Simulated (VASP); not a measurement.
A run of VASP 6.6.1 is set up as follows.

File INCAR:

```
SYSTEM = Ti6B11
PREC = Accurate
ENCUT = 450
EDIFF = 1E-7
ISMEAR = 1
SIGMA = 0.1
LREAL = .False.
LASPH = .True.
NELM = 120
ALGO = Normal
ISIF = 2
LWAVE = .False.
LCHARG = .False.
GGA = PE
IBRION = 2
NSW = 90
EDIFFG = -0.02
GGA_COMPAT = .False.
NELMIN = 4
```

The input KPOINTS:

```
regular mesh
0
Gamma
  4 4 3
  0 0 0
```

File POSCAR:

```
Ti6B11
1.0
    4.5476285100      2.6255746000      0.0000000000
   -4.5476285600      2.6255745200      0.0000000000
    0.0000000000      0.0000000000      6.4483601600
Ti B
6 11
Direct
    0.0000000000      0.0000000000      0.0000000000
    0.3333333300      0.6666666700      0.0000000000
    0.6666666700      0.3333333300      0.0000000000
    0.0000000000      0.0000000000      0.5000000000
    0.3333333300      0.6666666700      0.5000000000
    0.6666666700      0.3333333300      0.5000000000
    0.0000000000      0.6666666700      0.2500000000
    0.3333333300      0.3333333300      0.2500000000
    0.6666666700      0.0000000000      0.2500000000
    0.0000000000      0.3333333300      0.2500000000
    0.3333333300      0.0000000000      0.2500000000
    0.0000000000      0.6666666700      0.7500000000
    0.3333333300      0.3333333300      0.7500000000
    0.6666666700      0.0000000000      0.7500000000
    0.0000000000      0.3333333300      0.7500000000
    0.3333333300      0.0000000000      0.7500000000
    0.6666666700      0.6666666700      0.7500000000
```

Potentials or basis: VASP PAW PBE potentials, release 64 (Ti_sv, B).

Command:

```sh
$ cat potpaw_PBE.64/Ti_sv/POTCAR potpaw_PBE.64/B/POTCAR > POTCAR
$ mpirun -np 1 vasp_std > vasp.out
```

Question: Estimate the energy gained by relaxing.

Answer: 3.8 meV/atom.

Question: Estimate the band gap on the k mesh.

Answer: Zero (an odd number of electrons rules out a gap without spin polarisation).

Final structure:
```cif
data_structure
_symmetry_space_group_name_H-M 'P 1'
_symmetry_Int_Tables_number 1
_cell_length_a 5.2511
_cell_length_b 5.2511
_cell_length_c 6.4484
_cell_angle_alpha 90.000
_cell_angle_beta 90.000
_cell_angle_gamma 120.000
_cell_volume 153.99
loop_
_atom_site_label
_atom_site_type_symbol
_atom_site_fract_x
_atom_site_fract_y
_atom_site_fract_z
_atom_site_occupancy
Ti1 Ti 0.99955 0.99955 0.00397 1
Ti2 Ti 0.33379 0.66667 0.00397 1
Ti3 Ti 0.66667 0.33379 0.00397 1
Ti4 Ti 0.99955 0.99955 0.49603 1
Ti5 Ti 0.33379 0.66667 0.49603 1
Ti6 Ti 0.66667 0.33379 0.49603 1
B1 B 0.00733 0.66667 0.25000 1
B2 B 0.32600 0.32600 0.25000 1
B3 B 0.66667 0.00733 0.25000 1
B4 B 0.00000 0.33333 0.25000 1
B5 B 0.33333 0.00000 0.25000 1
B6 B 0.00184 0.66667 0.75000 1
B7 B 0.33149 0.33149 0.75000 1
B8 B 0.66667 0.00184 0.75000 1
B9 B 0.00000 0.33333 0.75000 1
B10 B 0.33333 0.00000 0.75000 1
B11 B 0.66667 0.66667 0.75000 1
```

Caveat: an odd number of electrons without spin polarisation forces a metal; a magnetic or distorted state may lie lower.

Run time: the PBE relaxation behind this (17 atoms in its input) took 4.7 min of wall time on one MPI rank of Intel Xeon Platinum 8375C (Ice Lake). The host was shared with other jobs, which can slow a run.
